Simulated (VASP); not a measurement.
# Sn2Te3Pt (P4/mmm) in VASP: relaxation of cell and atoms with PBE

Aim: the relaxation of cell and atoms of Sn2Te3Pt with PBE.

Program: VASP 6.6.1. These are calculated values, not measurements. Logs are shortened: lines on timing, memory, paths and dates and some standing lists are left out, and cuts for length are marked.

### Step 1. The cell of the first run

Symmetry: P4/mmm, No. 123, tetragonal system. The conventional cell has a = 5.821 Å, b = 5.821 Å, c = 5.700 Å, α = 90.00°, β = 90.00°, γ = 90.00°. Within 3.8 Å of Sn (site symmetry mmm) lie 2 Te at 2.91 Å and 2 Pt at 2.91 Å. Te (site symmetry 4/mmm) has 2 Te at 2.85 Å and 4 Sn at 2.91 Å within 3.8 Å. Within 3.8 Å of Te (site symmetry 4/mmm) lie 2 Pt at 2.85 Å. Within 3.8 Å of Te (site symmetry 4/mmm) lie 2 Te at 2.85 Å. Pt (site symmetry 4/mmm) has 2 Te at 2.85 Å and 4 Sn at 2.91 Å within 3.8 Å.

The cell was generated, and may not be a known phase.

### Step 2. Relaxation of cell and atoms, PBE

The input, INCAR:

```
PREC = Accurate
ENCUT = 600
EDIFF = 1E-6
ISMEAR = 0
SIGMA = 0.1
LREAL = F
LASPH = T
NELM = 80
ALGO = Normal
ISIF = 3
LWAVE = F
LCHARG = F
GGA = PE
IBRION = 2
NSW = 100
EDIFFG = -0.01
```

The input, KPOINTS:

```
Automatic mesh
0
Gamma
  6 6 8
```

The input, POSCAR:

```
Sn2Te3Pt
1.0
    5.8213858840      0.0000000000      0.0000000000
    0.0000000000      5.8213858840      0.0000000000
    0.0000000000      0.0000000000      5.6998917568
Sn Te Pt
2 3 1
Direct
    0.0000000000      0.5000000000      0.5000000000
    0.5000000000      0.0000000000      0.5000000000
    0.0000000000      0.0000000000      0.5000000000
    0.5000000000      0.5000000000      0.0000000000
    0.0000000000      0.0000000000      0.0000000000
    0.5000000000      0.5000000000      0.5000000000
```

Potentials or basis: VASP PAW PBE potentials, release 64 (Sn_d, Te, Pt).

On the command line:

```sh
$ cat potpaw_PBE.64/Sn_d/POTCAR potpaw_PBE.64/Te/POTCAR potpaw_PBE.64/Pt/POTCAR > POTCAR
$ mpirun -np 1 vasp_std > vasp.out
```

OUTCAR:

```text
PREC = Accurate
   ENCUT = 600
   EDIFF = 1E-6
   ISMEAR = 0
   LREAL = F
   LASPH = T
   NELM = 80
   ISIF = 3
   GGA = PE
   IBRION = 2
   NSW = 100
   EDIFFG = -0.01

 ion  position               nearest neighbor table
   1  0.000  0.500  0.500-   3 2.91   6 2.91   3 2.91   6 2.91
   2  0.500  0.000  0.500-   3 2.91   6 2.91   6 2.91   3 2.91
   3  0.000  0.000  0.500-   5 2.85   5 2.85   1 2.91   2 2.91   1 2.91   2 2.91
   4  0.500  0.500  0.000-   6 2.85   6 2.85
   5  0.000  0.000  0.000-   3 2.85   3 2.85
   6  0.500  0.500  0.500-   4 2.85   4 2.85   1 2.91   2 2.91   2 2.91   1 2.91

  LATTYP: Found a simple tetragonal cell.
 ALAT       =     5.8213858840
 C/A-ratio  =     0.9791296901

  Lattice vectors:

 A1 = (   5.8213858840,   0.0000000000,   0.0000000000)
 A2 = (   0.0000000000,   5.8213858840,   0.0000000000)
 A3 = (   0.0000000000,   0.0000000000,   5.6998917568)

Analysis of symmetry for initial positions (statically):
=====================================================================
 Subroutine PRICEL returns:
 Original cell was already a primitive cell.

 Routine SETGRP: Setting up the symmetry group for a
 simple tetragonal supercell.

 Subroutine GETGRP returns: Found 16 space group operations
 (whereof 16 operations were pure point group operations)
 out of a pool of 16 trial point group operations.

The static configuration has the point symmetry D_4h.

Analysis of symmetry for dynamics (positions and initial velocities):
=====================================================================
 Subroutine PRICEL returns:
 Original cell was already a primitive cell.

 Routine SETGRP: Setting up the symmetry group for a
 simple tetragonal supercell.

 Subroutine GETGRP returns: Found 16 space group operations
 (whereof 16 operations were pure point group operations)
 out of a pool of 16 trial point group operations.

The dynamic configuration has the point symmetry D_4h.

 Subroutine INISYM returns: Found 16 space group operations
 (whereof 16 operations are pure point group operations),
 and found     1 'primitive' translations

----------------------------------------------------------------------------------------

                                     Primitive cell

  volume of cell :     193.1610

  direct lattice vectors                    reciprocal lattice vectors
     5.821385884  0.000000000  0.000000000     0.171780401  0.000000000  0.000000000
     0.000000000  5.821385884  0.000000000     0.000000000  0.171780401  0.000000000
     0.000000000  0.000000000  5.699891757     0.000000000  0.000000000  0.175441928

  length of vectors
     5.821385884  5.821385884  5.699891757     0.171780401  0.171780401  0.175441928

  position of ions in fractional coordinates (direct lattice)
     0.000000000  0.500000000  0.500000000
     0.500000000  0.000000000  0.500000000
     0.000000000  0.000000000  0.500000000
     0.500000000  0.500000000  0.000000000
     0.000000000  0.000000000  0.000000000
     0.500000000  0.500000000  0.500000000

  ion indices of the primitive-cell ions
   primitive index   ion index
                 1           1
                 2           2
                 3           3
                 4           4
                 5           5
                 6           6

----------------------------------------------------------------------------------------

 KPOINTS: Automatic mesh

Automatic generation of k-mesh.
 Grid dimensions read from file:
 generate k-points for:    6    6    8

 Generating k-lattice:

  Cartesian coordinates                     Fractional coordinates (reciprocal lattice)
     0.028630067  0.000000000  0.000000000     0.166666667  0.000000000  0.000000000
     0.000000000  0.028630067  0.000000000     0.000000000  0.166666667  0.000000000
     0.000000000  0.000000000  0.021930241     0.000000000  0.000000000  0.125000000

  Length of vectors
     0.028630067  0.028630067  0.021930241

  Shift w.r.t. Gamma in fractional coordinates (k-lattice)
     0.000000000  0.000000000  0.000000000

 Subroutine IBZKPT returns following result:
 ===========================================

 Found     50 irreducible k-points:

 Following reciprocal coordinates:
            Coordinates               Weight
  0.000000  0.000000  0.000000      1.000000
  0.166667  0.000000  0.000000      4.000000
  0.333333  0.000000  0.000000      4.000000
  0.500000  0.000000  0.000000      2.000000
  0.166667  0.166667  0.000000      4.000000
  0.333333  0.166667  0.000000      8.000000
[... 16 lines left out ...]
  0.333333  0.000000  0.250000      8.000000
  0.500000  0.000000  0.250000      4.000000
 [... further k-points ...]
   k-points           NKPTS =     50   k-points in BZ     NKDIM =     50   number of bands    NBANDS=     33
   number of dos      NEDOS =    301   number of ions     NIONS =      6
   total plane-waves  NPLWV = 110592
   dimension x,y,z NGX =    48 NGY =   48 NGZ =   48
   dimension x,y,z NGXF=    96 NGYF=   96 NGZF=   96
   ions per type =               2   3   1
   NGX,Y,Z   is equivalent  to a cutoff of  13.71, 13.71, 14.00 a.u.
   NGXF,Y,Z  is equivalent  to a cutoff of  27.42, 27.42, 28.00 a.u.
 SYSTEM =  unknown system
   PREC   = accura    normal or accurate (medium, high low for compatibility)
   ISTART =      0    job   : 0-new  1-cont  2-samecut
   ICHARG =      2    charge: 1-file 2-atom 10-const
   ISPIN  =      1    spin polarized calculation?
   LNONCOLLINEAR =      F non collinear calculations
   LSORBIT =      F    spin-orbit coupling
   LASPH  =      T    aspherical Exc in radial PAW
   ENCUT  =  600.0 eV  44.10 Ry    6.64 a.u.  11.63 11.63 11.38*2*pi/ulx,y,z
   NELM   =     80;   NELMIN=  2; NELMDL= -5     # of ELM steps
   EDIFF  = 0.1E-05   stopping-criterion for ELM
   LREAL  =      F    real-space projection
   EDIFFG = -.1E-01   stopping-criterion for IOM
   NSW    =    100    number of steps for IOM
   IBRION =      2    ionic relax: 0-MD 1-quasi-New 2-CG
   NFREE  =      1    steps in history (QN), initial steepest desc. (CG)
   ISIF   =      3    stress and relaxation
   ISYM   =      2    0-nonsym 1-usesym 2-fastsym
   POTIM  = 0.5000    time-step for ionic-motion
   TEBEG  =    0.0;   TEEND  =   0.0 temperature during run
   PSTRESS=    0.0 pullay stress
   NELECT =      56.0000    total number of electrons
   NUPDOWN=      -1.0000    fix difference up-down
   EMIN   =  10.00;   EMAX   =-10.00  energy-range for DOS
   EFERMI =   0.00;   METHOD = LEGACY
   ISMEAR =     0;   SIGMA  =   0.10  broadening in eV -4-tet -1-fermi 0-gaus
   EFERMI_NEDOS =   21; number of points for ismear=-14 and -15
   IALGO  =     38    algorithm
   IMIX   =      4    mixing-type and parameters
     AMIX     =   0.40;   BMIX     =  1.00
     AMIX_MAG =   1.60;   BMIX_MAG =  1.00
  volume/ion in A,a.u.               =      32.19       217.25
  Fermi-wavevector in a.u.,A,eV,Ry     =   1.083505  2.047528 15.973019  1.173984
  Thomas-Fermi vector in A             =   2.219573
   LORBIT       =      0    0 simple, 1 ext, 2 COOP (PROOUT), +10 PAW based schemes
   GGA     = PE    functional components
   LHFCALC =     F    Hartree Fock is set to
   AEXX    =    0.0000 exact exchange contribution
   IVDW    =     0    specifies the selected vdW correction
   LEPSILON=     F    determine dielectric tensor
   LRPA    =     F    only Hartree local field effects (RPA)
 conjugate gradient relaxation of ions
 non-spin polarized calculation
 Gauss-broadening in eV      SIGMA  =   0.10
  energy-cutoff  :      600.00
  volume of cell :      193.16
 maximum number of plane-waves:      6483
 NGX is ok and might be reduce to    48

--------------------------------------- Ionic step        1  -------------------------------------------

 number of electron      56.0000003 magnetization

 Free energy of the ion-electron system (eV)
  ---------------------------------------------------
  ext. energy  EPLUGINS =         0.00000000
  ---------------------------------------------------
  free energy    TOTEN  =       -22.03970895 eV

  energy without entropy =      -22.02313962  energy(sigma->0) =      -22.03142429

------------------------ aborting loop because EDIFF is reached ----------------------------------------

  FORCE on cell =-STRESS in cart. coord.  units (eV):
  Direction    XX          YY          ZZ          XY          YZ          ZX
  --------------------------------------------------------------------------------------
  -------------------------------------------------------------------------------------
  Total        0.2631733      0.2631733     -1.0369009      0.0000000     -0.0000000      0.0000000
  in kB        2.1828956      2.1828956     -8.6005938      0.0000000     -0.0000000      0.0000000
  external PRESSURE =      -1.4116009 kB  Pullay stress =       0.0000000 kB

 VOLUME and BASIS-vectors are now :
 -----------------------------------------------------------------------------
  energy-cutoff  :      600.00
  volume of cell :      193.16
      direct lattice vectors                 reciprocal lattice vectors
     5.821385884  0.000000000  0.000000000     0.171780401  0.000000000  0.000000000
     0.000000000  5.821385884  0.000000000     0.000000000  0.171780401  0.000000000
     0.000000000  0.000000000  5.699891757     0.000000000  0.000000000  0.175441928
[... 121 lines left out ...]
 POSITION                                       TOTAL-FORCE (eV/Angst)
 -----------------------------------------------------------------------------------
      0.00000      2.91528      2.83224         0.000000      0.000000      0.000000
      2.91528     -0.00000      2.83224         0.000000     -0.000000      0.000000
      0.00000     -0.00000      2.83224         0.000000     -0.000000      0.000000
      2.91528      2.91528      0.00000         0.000000     -0.000000      0.000000
      0.00000      0.00000      0.00000         0.000000     -0.000000      0.000000
      2.91528      2.91528      2.83224         0.000000      0.000000      0.000000
 -----------------------------------------------------------------------------------
    total drift:                                0.000000      0.000000     -0.000000

  FREE ENERGIE OF THE ION-ELECTRON SYSTEM (eV)
  ---------------------------------------------------
  free  energy   TOTEN  =       -22.0434887296 eV

  energy  without entropy=      -22.0265195719  energy(sigma->0) =      -22.03500415

--------------------------------------- Ionic step        5  -------------------------------------------

 number of electron      55.9999994 magnetization

 Free energy of the ion-electron system (eV)
  ---------------------------------------------------
  ext. energy  EPLUGINS =         0.00000000
  ---------------------------------------------------
  free energy    TOTEN  =       -22.04361769 eV

  energy without entropy =      -22.02662560  energy(sigma->0) =      -22.03512164

 E-fermi :   5.6757     XC(G=0):  -9.2638

 val. band max:        5.6692926641   @ k =   0.0000   0.0000   0.5000
 cond. band min:       5.6765629855   @ k =   0.3333   0.3333   0.1250
 fundamental gap:      0.0072703214
 Fermi energy:         5.6757372246

 k-point     1 :       0.0000    0.0000    0.0000
  band No.  band energies     occupation
      1     -16.3301      2.00000
      2     -16.3033      2.00000
      3     -16.2850      2.00000
      4     -16.2850      2.00000
      5     -16.1685      2.00000
      6     -16.1685      2.00000
[... 853 lines left out ...]
     32       7.2683      0.00000
     33       7.7431      0.00000

 [... further k-points ...]

------------------------ aborting loop because EDIFF is reached ----------------------------------------

  FORCE on cell =-STRESS in cart. coord.  units (eV):
  Direction    XX          YY          ZZ          XY          YZ          ZX
  --------------------------------------------------------------------------------------
  -------------------------------------------------------------------------------------
  Total       -0.0080535     -0.0080535     -0.0181436      0.0000000      0.0000000      0.0000000
  in kB       -0.0668531     -0.0668531     -0.1506117      0.0000000      0.0000000      0.0000000
  external PRESSURE =      -0.0947726 kB  Pullay stress =       0.0000000 kB

 VOLUME and BASIS-vectors are now :
 -----------------------------------------------------------------------------
  energy-cutoff  :      600.00
  volume of cell :      193.01
      direct lattice vectors                 reciprocal lattice vectors
     5.836498341  0.000000000  0.000000000     0.171335609  0.000000000  0.000000000
     0.000000000  5.836498341  0.000000000     0.000000000  0.171335609 -0.000000000
     0.000000000  0.000000000  5.665914894     0.000000000 -0.000000000  0.176494003

 POSITION                                       TOTAL-FORCE (eV/Angst)
 -----------------------------------------------------------------------------------
      0.00000      2.91825      2.83296         0.000000     -0.000000      0.000000
      2.91825      5.83650      2.83296         0.000000     -0.000000      0.000000
      0.00000      5.83650      2.83296         0.000000      0.000000      0.000000
      2.91825      2.91825      0.00000         0.000000      0.000000      0.000000
      0.00000      5.83650      0.00000         0.000000      0.000000      0.000000
      2.91825      2.91825      2.83296         0.000000     -0.000000      0.000000
 -----------------------------------------------------------------------------------
    total drift:                                0.000000     -0.000000     -0.000000

  FREE ENERGIE OF THE ION-ELECTRON SYSTEM (eV)
  ---------------------------------------------------
  free  energy   TOTEN  =       -22.0436176855 eV

  energy  without entropy=      -22.0266256018  energy(sigma->0) =      -22.03512164

 reached required accuracy - stopping structural energy minimisation
```

Run time: 23 min. Hardware: 1 thread of Intel Xeon 6975P-C (Granite Rapids), shared host; peak memory 0.61 GiB.

What came out:

| Property | Result |
| --- | --- |
| Free energy | -22.0436 eV |
| Relaxed volume | 32.17 Å³/atom |
| Relaxed cell | a = 5.836 Å, b = 5.836 Å, c = 5.666 Å, α = 90.00°, β = 90.00°, γ = 90.00° |
| Space group after relaxing (to 0.1 Å) | P4/mmm (No. 123) |
| Energy gained by relaxing | 0.7 meV/atom |
| Ionic steps | 5 |
| Pressure after relaxing | 0.0 GPa |
| Band gap on the k mesh | zero (bands 28 and 29 overlap by 1.04 eV) |

Step by step:
```csv
step,energy change (eV),largest force (eV/Å),pressure (GPa),volume (Å³)
1,0.0000,0.0000,-0.14,193.16
2,-0.0034,0.0000,0.16,192.36
3,-0.0038,0.0000,0.09,192.55
4,-0.0038,0.0000,0.09,192.57
5,-0.0039,0.0000,-0.01,193.01
```

Final structure:
```yaml
crystal:
  lattice:
    - [5.83650, 0.00000, 0.00000]
    - [0.00000, 5.83650, 0.00000]
    - [0.00000, 0.00000, 5.66591]
  atoms:
    - { symbol: Sn, position: [0.00000, 0.50000, 0.50000] }
    - { symbol: Sn, position: [0.50000, 0.00000, 0.50000] }
    - { symbol: Te, position: [0.00000, 0.00000, 0.50000] }
    - { symbol: Te, position: [0.50000, 0.50000, 0.00000] }
    - { symbol: Te, position: [0.00000, 0.00000, 0.00000] }
    - { symbol: Pt, position: [0.50000, 0.50000, 0.50000] }
```

Caveat: spin-orbit coupling is left out, which moves the levels of the heavy elements.
